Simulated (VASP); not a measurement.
# HC4 in VASP: single point with HSE06

Aim: the single point of HC4 with HSE06.

Everything below comes from runs of VASP 6.6.1. Logs are shortened: lines on timing, memory, paths and dates and some standing lists are left out, and cuts for length are marked.

## Step 1: The cell of the first run

The cell holds a slab with vacuum, 20 atoms: a = 2.513 Å, b = 2.513 Å, c = 28.827 Å, α = 90.00°, β = 90.00°, γ = 90.00°.

## Step 2: Single point, HSE06

POSCAR reads:

```
HC4
1.0
    1.7769010000      1.7769010000      0.0000000000
   -1.7769010000      1.7769010000      0.0000000000
    0.0000000000      0.0000000000     28.8267610000
C H
16 4
Direct
    0.9984250000      0.0148990000      0.2703080000
    0.9984100000      0.9584590000      0.3920690000
    0.9983410000      0.9582510000      0.5153260000
    0.9983960000      0.9582100000      0.6386120000
    0.4984300000      0.9543940000      0.2993430000
    0.4984060000      0.9582870000      0.4228730000
    0.4983420000      0.9582360000      0.5461400000
    0.4983980000      0.9557700000      0.6693420000
    0.9984300000      0.4582500000      0.3612230000
    0.9983630000      0.4582510000      0.4845080000
    0.9983600000      0.4584080000      0.6077660000
    0.9984620000      0.5147540000      0.7295240000
    0.4984310000      0.4558240000      0.3304940000
    0.4983720000      0.4582740000      0.4536950000
    0.4983540000      0.4582550000      0.5769610000
    0.4984480000      0.4543300000      0.7004930000
    0.9984180000      0.8690400000      0.2338560000
    0.9984360000      0.4160040000      0.2606240000
    0.9985320000      0.3686040000      0.7659670000
    0.9984970000      0.9158240000      0.7392210000
```

INCAR.step1 reads:

```
SYSTEM = HC4
PREC = Accurate
ENCUT = 520
EDIFF = 1E-5
ISMEAR = -1
SIGMA = 0.05
LREAL = Auto
LASPH = .TRUE.
NELM = 100
ALGO = Normal
ISIF = 2
LWAVE = .TRUE.
GGA = PE
NBANDS = 50
KPAR = 2
```

INCAR.step2 reads:

```
SYSTEM = HC4
PREC = Accurate
ENCUT = 520
EDIFF = 1E-7
ISMEAR = -1
SIGMA = 0.05
LREAL = Auto
LASPH = .TRUE.
NELM = 100
ALGO = Normal
ISIF = 2
LWAVE = .FALSE.
LCHARG = .TRUE.
GGA = PE
LHFCALC = .TRUE.
HFSCREEN = 0.2079
PRECFOCK = Fast
LVHAR = .TRUE.
ISTART = 1
NBANDS = 50
KPAR = 2
```

KPOINTS reads:

```
Automatic mesh
0
G
  4 4 1
  0 0 0
```

Potentials or basis: VASP PAW PBE potentials, release 64 (C, H).

Started as:

```sh
> cat potpaw_PBE.64/C/POTCAR potpaw_PBE.64/H/POTCAR > POTCAR
> cp INCAR.step1 INCAR
> mpirun -np 2 vasp_std > vasp.out
> cp INCAR.step2 INCAR
> mpirun -np 2 vasp_std > vasp.out
```

OUTCAR:

```text
SYSTEM = HC4
   PREC = Accurate
   ENCUT = 520
   EDIFF = 1E-7
   ISMEAR = -1
   LREAL = Auto
   LASPH = .TRUE.
   NELM = 100
   ISIF = 2
   GGA = PE
   LHFCALC = .TRUE.
   HFSCREEN = 0.2079
   PRECFOCK = Fast
   ISTART = 1

 ion  position               nearest neighbor table
   1  0.998  0.015  0.270-  18 1.05  17 1.11   5 1.52   5 1.52
   2  0.998  0.958  0.392-   6 1.54   6 1.54   9 1.54   9 1.54
   3  0.998  0.958  0.515-   7 1.54   7 1.54  10 1.54  10 1.54
   4  0.998  0.958  0.639-   8 1.54   8 1.54  11 1.54  11 1.54
   5  0.498  0.954  0.299-   1 1.52   1 1.52  13 1.54  13 1.55
   6  0.498  0.958  0.423-   2 1.54   2 1.54  14 1.54  14 1.54
[... 8 lines left out ...]
  15  0.498  0.458  0.577-  11 1.54  11 1.54   7 1.54   7 1.54
  16  0.498  0.454  0.700-  12 1.52  12 1.52   8 1.54   8 1.55
  17  0.998  0.869  0.234-   1 1.11
  18  0.998  0.416  0.261-   1 1.05
  19  0.999  0.369  0.766-  12 1.11
  20  0.998  0.916  0.739-  12 1.05

  LATTYP: Found a simple tetragonal cell.
 ALAT       =     2.5129174932
 C/A-ratio  =    11.4714315444

  Lattice vectors:

 A1 = (   1.7769010000,   1.7769010000,   0.0000000000)
 A2 = (  -1.7769010000,   1.7769010000,   0.0000000000)
 A3 = (   0.0000000000,   0.0000000000,  28.8267610000)

Analysis of symmetry for initial positions (statically):
=====================================================================
 Subroutine PRICEL returns:
 Original cell was already a primitive cell.

 Routine SETGRP: Setting up the symmetry group for a
 simple tetragonal supercell.

 Subroutine GETGRP returns: Found  1 space group operations
 (whereof  1 operations were pure point group operations)
 out of a pool of 16 trial point group operations.

The static configuration has the point symmetry C_1 .

Analysis of symmetry for dynamics (positions and initial velocities):
=====================================================================
 Subroutine PRICEL returns:
 Original cell was already a primitive cell.

 Routine SETGRP: Setting up the symmetry group for a
 simple tetragonal supercell.

 Subroutine GETGRP returns: Found  1 space group operations
 (whereof  1 operations were pure point group operations)
 out of a pool of 16 trial point group operations.

The dynamic configuration has the point symmetry C_1 .
[... 129 lines left out ...]
   TEBEG  =    0.0;   TEEND  =   0.0 temperature during run
   PSTRESS=    0.0 pullay stress
   NELECT =      68.0000    total number of electrons
   NUPDOWN=      -1.0000    fix difference up-down
   EMIN   =  10.00;   EMAX   =-10.00  energy-range for DOS
   EFERMI =   0.00;   METHOD = LEGACY
   ISMEAR =    -1;   SIGMA  =   0.05  broadening in eV -4-tet -1-fermi 0-gaus
   EFERMI_NEDOS =   21; number of points for ismear=-14 and -15
   IALGO  =     38    algorithm
   IMIX   =      1    mixing-type and parameters
     AMIX     =   0.40;   BMIX     =  1.00
     AMIX_MAG =   1.60;   BMIX_MAG =  1.00
  volume/ion in A,a.u.               =       9.10        61.42
  Fermi-wavevector in a.u.,A,eV,Ry     =   1.179036  2.228055 18.913808  1.390126
  Thomas-Fermi vector in A             =   2.315354
   LORBIT       =      0    0 simple, 1 ext, 2 COOP (PROOUT), +10 PAW based schemes
   GGA     = PE    functional components
   LHFCALC =     T    Hartree Fock is set to
   PRECFOCK=fast      Normal, Fast or Accurate (Low or Medium for compatibility)
   ENCUT4O =  -1.0   cutoff for four orbital integrals eV
   NKREDX  =     1    reduce k-point grid by
   NKREDY  =     1    reduce k-point grid by
   NKREDZ  =     1    reduce k-point grid by
   AEXX    =    0.2500 exact exchange contribution
   HFSCREEN=    0.2079 screening length (either q_TF or 0.3 A-1)
   HFSCREENC=   0.2079 screening length for correlation (either q_TF or 0.3 A-1)
   ENCUTFOCK=  -1.0 apply spherical cutoff to Coloumb kernel
   IVDW    =     0    specifies the selected vdW correction
   LEPSILON=     F    determine dielectric tensor
   LRPA    =     F    only Hartree local field effects (RPA)
 non-spin polarized calculation
  energy-cutoff  :      520.00
  volume of cell :      182.03
 maximum number of plane-waves:      4999
 NGX is ok and might be reduce to    20

 number of electron      68.0000005 magnetization

 Free energy of the ion-electron system (eV)
  ---------------------------------------------------
  ext. energy  EPLUGINS =         0.00000000
  ---------------------------------------------------
  free energy    TOTEN  =      -181.34355091 eV

  energy without entropy =     -181.34355091  energy(sigma->0) =     -181.34355091

 E-fermi :   4.1790     XC(G=0):  -6.4630

 val. band max:        3.0662697038   @ k =   0.0000   0.0000   0.0000
 cond. band min:       5.7953323672   @ k =   0.0000   0.0000   0.0000
 fundamental gap:      2.7290626635
 Fermi energy:         4.1789945716

 k-point     1 :       0.0000    0.0000    0.0000
  band No.  band energies     occupation
      1     -20.5404      2.00000
      2     -20.1735      2.00000
      3     -19.5628      2.00000
      4     -18.6983      2.00000
      5     -17.5815      2.00000
      6     -16.2285      2.00000
[... 479 lines left out ...]
     45      11.8479      0.00000
     46      11.8508      0.00000
 [bands above 46 left out]

------------------------ aborting loop because EDIFF is reached ----------------------------------------

  FORCE on cell =-STRESS in cart. coord.  units (eV):
  Direction    XX          YY          ZZ          XY          YZ          ZX
  --------------------------------------------------------------------------------------
  -------------------------------------------------------------------------------------
  Total       11.1581758     11.1696087     -2.5940233     -9.5522025      0.0034494     -0.0158376
  in kB       98.2090422     98.3096690    -22.8313789    -84.0740166      0.0303597     -0.1393955
  external PRESSURE =      57.8957774 kB  Pullay stress =       0.0000000 kB

 VOLUME and BASIS-vectors are now :
 -----------------------------------------------------------------------------
  energy-cutoff  :      520.00
  volume of cell :      182.03
      direct lattice vectors                 reciprocal lattice vectors
     1.776901000  1.776901000  0.000000000     0.281388777  0.281388777  0.000000000
    -1.776901000  1.776901000  0.000000000    -0.281388777  0.281388777  0.000000000
     0.000000000  0.000000000 28.826761000     0.000000000  0.000000000  0.034689988

 POSITION                                       TOTAL-FORCE (eV/Angst)
 -----------------------------------------------------------------------------------
      1.74763      1.80058      7.79210        -0.614560      0.614684     -0.303667
      0.07099      3.47716     11.30208         0.001208      0.001013      0.006841
      0.07124      3.47667     14.85518         0.000822      0.001550     -0.003566
      0.07141      3.47670     18.40912         0.001018     -0.003101     -0.007298
     -0.81020      2.58152      8.62909         0.040322     -0.041324     -0.000137
     -0.81716      2.58840     12.19006        -0.003957     -0.002197     -0.002600
[... 12 lines left out ...]
      1.11932      2.42927     22.08035        -0.033394      0.030866     -0.315011
      0.14690      3.40156     21.30935         0.564617     -0.566819     -0.144372
 -----------------------------------------------------------------------------------
    total drift:                                0.033646     -0.009437     -0.003855

  FREE ENERGIE OF THE ION-ELECTRON SYSTEM (eV)
  ---------------------------------------------------
  free  energy   TOTEN  =      -181.3435509148 eV

  energy  without entropy=     -181.3435509148  energy(sigma->0) =     -181.34355091
```

OUTCAR.step1:

```text
SYSTEM = HC4
   PREC = Accurate
   ENCUT = 520
   EDIFF = 1E-5
   ISMEAR = -1
   LREAL = Auto
   LASPH = .TRUE.
[... 755 lines left out ...]
     -0.81716      2.58840     12.19006        -0.003174     -0.002801     -0.004990
[... 12 lines left out ...]
      1.11932      2.42927     22.08035        -0.015101      0.012676     -0.023959
      0.14690      3.40156     21.30935         0.326163     -0.328335     -0.030163
 -----------------------------------------------------------------------------------
    total drift:                                0.033546     -0.009512     -0.003793

  FREE ENERGIE OF THE ION-ELECTRON SYSTEM (eV)
  ---------------------------------------------------
  free  energy   TOTEN  =      -156.2508074147 eV

  energy  without entropy=     -156.2508074145  energy(sigma->0) =     -156.25080741
```

Wall time 30 min (2 MPI ranks of Intel Xeon Platinum 8488C (Sapphire Rapids), shared host); peak memory 0.46 GiB.

What came out:

| Item | Value |
| --- | --- |
| Free energy | -181.3436 eV |
| Largest force | 0.927 eV/Å |
| Band gap on the k mesh | 2.73 eV |

Forces on the atoms (eV/Å):
```
C   -0.615  0.615 -0.304
C    0.001  0.001  0.007
C    0.001  0.002 -0.004
C    0.001 -0.003 -0.007
C    0.040 -0.041  0.000
C   -0.004 -0.002 -0.003
C    0.005 -0.001  0.004
C    0.037 -0.032  0.033
C    0.004 -0.001  0.010
C   -0.002 -0.003  0.005
C    0.002  0.004 -0.005
C   -0.616  0.619  0.311
C    0.034 -0.035 -0.038
C    0.004 -0.003 -0.005
C   -0.001 -0.004 -0.001
C    0.043 -0.042 -0.006
H   -0.029  0.028  0.316
H    0.563 -0.564  0.144
H   -0.033  0.031 -0.315
H    0.565 -0.567 -0.144
```

Caveat: the k points lie up to 0.63 Å⁻¹ apart; there is no dipole correction, which matters where the two faces differ; the PAW data sets were made with another functional, which shifts forces and pressure a little.
